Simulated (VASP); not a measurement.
Wanted: the native input for a VASP 6.6.1 run.

```yaml
Task: single point
Functional: LDA
Potentials_or_basis: VASP PAW LDA potentials, release 64 (Nb_sv, H)
Cutoff: 500 eV
k_mesh: 10 × 10 × 10
Occupations: fermi-dirac, width 0.02 eV
Spin: no spin polarisation
Dipole_correction: no
Further_INCAR_settings: ALGO = Normal; EDIFF = 1e-06; NBANDS = 14
```

The structure of NbH lies in POSCAR:

```
NbH
1.0
   -1.5758842363      1.5758842363      1.9458795094
    1.5758842363     -1.5758842363      1.9458795094
    1.5758842363      1.5758842363     -1.9458795094
Nb H
1 1
Direct
    0.0000000000      0.0000000000      0.0000000000
    0.5000000000      0.5000000000      0.0000000000
```

These files were run (other wordings do the same):

INCAR

```
SYSTEM = NbH
PREC = Accurate ; ENCUT = 500
EDIFF = 1E-6 ; ISMEAR = -1
SIGMA = 0.02 ; LREAL = .FALSE.
LASPH = .TRUE. ; NELM = 120
ALGO = Normal ; ISIF = 2
LWAVE = .FALSE. ; LCHARG = .TRUE.
LELF = .TRUE. ; LVHAR = .TRUE.
NBANDS = 14 ; GGA_COMPAT = .FALSE.
```

KPOINTS

```
regular mesh
0
G
  10 10 10
  0 0 0
```

Potentials or basis: VASP PAW LDA potentials, release 64 (Nb_sv, H).

Command:

```console
$ cat potpaw_LDA.64/Nb_sv/POTCAR potpaw_LDA.64/H/POTCAR > POTCAR
$ mpirun -np 1 vasp_std > vasp.out
```

It gave:

```
Pressure               : -0.2 GPa
Band gap on the k mesh : zero (bands 7 and 8 overlap by 4.37 eV)
```

It took 14 s on 1 thread of Intel(R) Xeon(R) Processor (Emerald Rapids), on a shared host, peak memory 0.15 GiB.
